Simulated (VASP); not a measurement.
Ti3Sb4: single point with PBE

Ti3Sb4:

```xyz
7
Lattice="5.5419 0.0000 0.0000 0.0000 5.5419 0.0000 0.0000 0.0000 5.5419" Properties=species:S:1:pos:R:3 pbc="T T T"
Ti    0.0000    2.7710    2.7710
Ti    2.7710    0.0000    2.7710
Ti    2.7710    2.7710    0.0000
Sb    2.7710    0.0000    0.0000
Sb    0.0000    2.7710    0.0000
Sb    0.0000    0.0000    2.7710
Sb    2.7710    2.7710    2.7710
```

The cell was generated, and may not be a known phase.

```json
{
  "Program": "VASP 6.6.1",
  "Task": "single point",
  "Functional": "PBE",
  "Potentials or basis": "VASP PAW PBE potentials, release 64 (Ti_sv, Sb)",
  "Cutoff": "520 eV",
  "k mesh": "4 × 4 × 4",
  "Occupations": "gaussian, width 0.1 eV",
  "Spin": "no spin polarisation",
  "Dipole correction": "no",
  "Further INCAR settings": "ALGO = Normal; EDIFF = 1e-06; NBANDS = 37"
}
```

- Pressure: -0.1 GPa
- Band gap on the k mesh: zero (bands 28 and 29 overlap by 0.99 eV)

Levels at points of the mesh, in eV from the Fermi level:
```
           k point  band 26  band 27  band 28  band 29  band 30  band 31
(0.00, 0.00, 0.00)    -0.83    -0.83    -0.83     0.09     0.09     0.19
(0.50, 0.00, 0.00)    -0.75    -0.75    -0.66    -0.66    -0.06     0.16
(0.50, 0.50, 0.00)    -2.28    -2.19     0.33     0.46     0.76     0.76
(0.50, 0.50, 0.50)    -2.35    -0.23    -0.23     0.67     0.67     0.67
```

Run time: 82 s on 1 thread of Intel Xeon 8481C, on a shared host, peak memory 0.27 GiB.

Caveat: spin-orbit coupling is left out, which moves the levels of the heavy elements.
